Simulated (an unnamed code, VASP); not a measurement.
## SiSeS: VASP beside the unnamed code

```
CELL_PARAMETERS angstrom
3.39239 0.00000 0.00000
-1.69620 2.93790 0.00000
0.00000 0.00000 29.17166
ATOMIC_POSITIONS crystal
Si 0.00000 0.00000 0.31020
S 0.33333 0.66667 0.35447
Se 0.66667 0.33333 0.26089
```

Alike in both runs: task single point; functional PBE; k mesh 12 × 12 × 1; no spin polarisation.

|  | VASP | unnamed code |
| --- | --- | --- |
| version | VASP 6.6.1 | unnamed code |
| potentials or method | VASP PAW PBE potentials, release 64 (Si, S, Se) | plane waves, PAW |
| plane-wave cutoff (eV) | 520 | 420 |
| occupations | gaussian, width 0.01 eV | fixed |
| valence electrons in the cell | 16 | 26 |

```csv
,VASP,unnamed code,unnamed code less VASP
gap on the k mesh at the Fermi level (eV),0.73,0.73,+0.004
rms of the force components (eV/Å),0.129,0.123,-0.0060
```

Atom by atom the forces differ by 0.014 eV/Å (rms over components). VASP's potentials hold 16 valence electrons a cell and the unnamed code's 26, so a difference there can come from the potentials and not from the codes.

Run times:

|  | VASP | unnamed code |
| --- | --- | --- |
| wall time | not given | 8 s |
| run on | 1 core | 2 threads |
| processor | AMD EPYC 7R13 | Arm Neoverse V1 |
| launch command | `mpirun -np 1 vasp_std > vasp.out` | `dft run input.yaml --threads 2 --pin off --max-ram 2764MiB --backend cpu --events-out ev --progress --plain --runs-dir out` |

Each time is that of a single run on a host shared with other jobs, which can slow it. A time includes anything else that the run computed. The unnamed code was a development build.
